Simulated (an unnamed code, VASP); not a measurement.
## One calculation of Mo3W, two programs

```
Mo W
1.0
     0.00000    3.16598    3.16598
     3.16598    0.00000    3.16598
     3.16598    3.16598    0.00000
Mo W
3 1
Direct
  0.25000 0.25000 0.25000
  0.75000 0.75000 0.75000
  0.50000 0.50000 0.50000
  0.00000 0.00000 0.00000
```

Change from the starting cell: species swapped into the CdIn3 type (Fm-3m, No. 225).

Alike in both runs: task relaxation of cell and atoms; functional PBE; k mesh 12 × 12 × 12; occupations gaussian, width 0.1 eV; no spin polarisation.

|  | VASP | unnamed code |
| --- | --- | --- |
| version | VASP 6.6.1 | unnamed code |
| potentials or method | VASP PAW PBE potentials, release 64 (Mo_sv, W_sv) | scalar-relativistic, plane waves, PAW |
| plane-wave cutoff (eV) | 500 | 420 |
| valence electrons in the cell | 56 | 56 |

```tsv
	VASP	unnamed code	unnamed code less VASP
gap on the k mesh at the Fermi level, each at its own relaxed structure (eV)	none	none	-
relaxed volume (Å³/atom)	15.90	15.87	-0.032
relaxed length of the cell vector where the two differ most in proportion (Å)	4.480	4.477	-0.0030
```

A gap of «none» marks a metal or a gap that the smearing closes.

Spin-orbit coupling is off throughout.

How long it took:

- unnamed code: 32 s of wall time on 1 thread of an Arm Neoverse N1, started by `dft run input.yaml --threads 1 --pin off --max-ram 2560MiB --backend cpu --events-out ev --progress --plain --runs-dir out`.

Each run was timed once on a shared host, so it is rough. The unnamed code's time covers its whole relaxation, of 2 steps. The unnamed code was a development build.
